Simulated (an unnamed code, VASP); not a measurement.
One calculation of Tl2ZnO2, two programs

The input INCAR:

```
SYSTEM = Tl2ZnO2
  PREC = Accurate
  ENCUT = 600
  EDIFF = 1E-7
  ISMEAR = 0
  SIGMA = 0.02
  LREAL = .FALSE.
  LASPH = .TRUE.
  NELM = 120
  ALGO = Normal
  ISIF = 3
  LWAVE = .FALSE.
  LCHARG = .FALSE.
  GGA = PE
  IBRION = 2
  NSW = 100
  EDIFFG = -0.01
  GGA_COMPAT = .FALSE.
  NELMIN = 4
```

The input KPOINTS:

```
Automatic mesh
0
G
  12 12 4
  0 0 0
```

POSCAR

```
Tl2ZnO2
1.0
    3.3859590162      0.0000000000      0.0000000000
   -1.6929795081      2.9323265242      0.0000000000
    0.0000000000      0.0000000000     10.4595319819
Zn Tl O
1 2 2
Direct
    0.6666666667      0.3333333333      0.6549250541
    0.0000000000      0.0000000000      0.0226923125
    0.3333333333      0.6666666667      0.3269661306
    0.6666666667      0.3333333333      0.1752018423
    0.0000000000      0.0000000000      0.6567142405
```

Input for the unnamed code:

```yaml
crystal:
  lattice:
    - [3.3859590162, 0.0, 0.0]
    - [-1.6929795081, 2.9323265242, 0.0]
    - [0.0, 0.0, 10.4595319819]
  atoms:
    - { symbol: Zn, position: [0.6666666667, 0.3333333333, 0.6549250541] }
    - { symbol: Tl, position: [0.0, 0.0, 0.0226923125] }
    - { symbol: Tl, position: [0.3333333333, 0.6666666667, 0.3269661306] }
    - { symbol: O, position: [0.6666666667, 0.3333333333, 0.1752018423] }
    - { symbol: O, position: [0.0, 0.0, 0.6567142405] }
basis:
  ecutwfc: 420
kpoints:
  mp_grid: { grid: [12, 12, 4] }
hamiltonian:
  xc: pbe
scf:
  occupations: { method: gaussian, width: 0.02 }
output:
  forces: true
  stress: true
  eigenvalues: true
relax:
  adjacent_minimum: "off"
  f_tol: 0.01
  max_steps: 80
  cell: { stress_tol: 0.05 }
```

Alike in both runs: task relaxation of cell and atoms; functional PBE; k mesh 12 × 12 × 4; occupations gaussian, width 0.02 eV; no spin polarisation.

|  | VASP | unnamed code |
| --- | --- | --- |
| version | VASP 6.6.1 | unnamed code |
| potentials or method | VASP PAW PBE potentials, release 64 (Zn, Tl_d, O) | scalar-relativistic, plane waves, PAW |
| plane-wave cutoff (eV) | 600 | 420 |
| valence electrons in the cell | 50 | 50 |

```csv
,VASP,unnamed code,unnamed code less VASP
"gap on the k mesh at the Fermi level, each at its own relaxed structure (eV)",0.40,0.44,+0.040
relaxed volume (Å³/atom),21.07,21.26,+0.187
relaxed length of the cell vector where the two differ most in proportion (Å),10.604,10.737,+0.1329
```

Neither program's run includes spin-orbit coupling.

Run times:

- unnamed code: 5.4 min of wall time on 1 thread of an Intel Xeon at 2.5 GHz (Skylake/Cascade Lake), started by `dft run input.yaml --threads 1 --pin off --max-ram 2560MiB --backend cpu --events-out ev --progress --plain --runs-dir out`.

Each run was timed once on a shared host, so it is rough. The unnamed code's time covers its whole relaxation, of 8 steps. The unnamed code was a development build.
